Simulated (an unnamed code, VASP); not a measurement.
Mo in VASP and in the unnamed code

The input INCAR:

```
  PREC = Accurate
  ENCUT = 520
  EDIFF = 1E-7
  ISMEAR = 1
  SIGMA = 0.03
  LREAL = F
  LASPH = T
  NELM = 60
  ALGO = Normal
  ISIF = 2
  LWAVE = F
  LCHARG = T
  LELF = T
  LVHAR = T
  NBANDS = 13
```

File KPOINTS:

```
Automatic mesh
0
Gamma
  14 14 14
```

The input POSCAR:

```
Mo
1.0
   -1.5565618036      1.5565618036      1.5565618036
    1.5565618036     -1.5565618036      1.5565618036
    1.5565618036      1.5565618036     -1.5565618036
Mo
1
Direct
    0.0000000000      0.0000000000      0.0000000000
```

Input for the unnamed code:

```yaml
crystal:
  lattice:
    - [-1.5565618036, 1.5565618036, 1.5565618036]
    - [1.5565618036, -1.5565618036, 1.5565618036]
    - [1.5565618036, 1.5565618036, -1.5565618036]
  atoms:
    - { symbol: Mo, position: [0.0, 0.0, 0.0] }
hamiltonian:
  xc: lda
  pseudopotentials:
    kind: paw
    paw:
      Mo: "pseudopotentials/Mo.paw"
basis:
  ecutwfc: 420
  fft_grid_basis: typed
kpoints:
  mp_grid: { grid: [14, 14, 14], shift: [0, 0, 0] }
magnetization:
  spin_polarized: false
scf:
  occupations: { method: cold, width: 0.03 }
  lower_state_search: "off"
output:
  stress: true
  write_density: true
  write_potential: true
  elf: true
  volumetric_format: npy
```

Alike in both runs: task single point; functional LDA; k mesh 14 × 14 × 14; no spin polarisation.

|  | VASP | unnamed code |
| --- | --- | --- |
| version | VASP 6.6.1 | unnamed code |
| potentials or method | VASP PAW LDA potentials, release 64 (Mo_sv), cutoff 520 eV | plane waves (420 eV) with PAW, scalar-relativistic |
| occupations | methfessel-paxton of order 1, width 0.03 eV | cold, width 0.03 eV |
| valence electrons in the cell | 14 | 14 |

|  | VASP | unnamed code | unnamed code less VASP |
| --- | --- | --- | --- |
| pressure (GPa) | 1.4 | 0.1 | -1.24 |

LDA's correlation is that of Perdew and Zunger in VASP and of Perdew and Wang (1992) in the unnamed code.

How long it took:

- unnamed code: 0.95 s of wall time on 2 threads of an Arm Neoverse V1, started by `dft run input.yaml --threads 2 --pin off --max-ram 5120MiB --backend cpu --events-out ev --progress --plain --runs-dir out`.

Each run was timed once on a shared host, so it is rough. A time includes anything else that the run computed. The unnamed code was a development build.
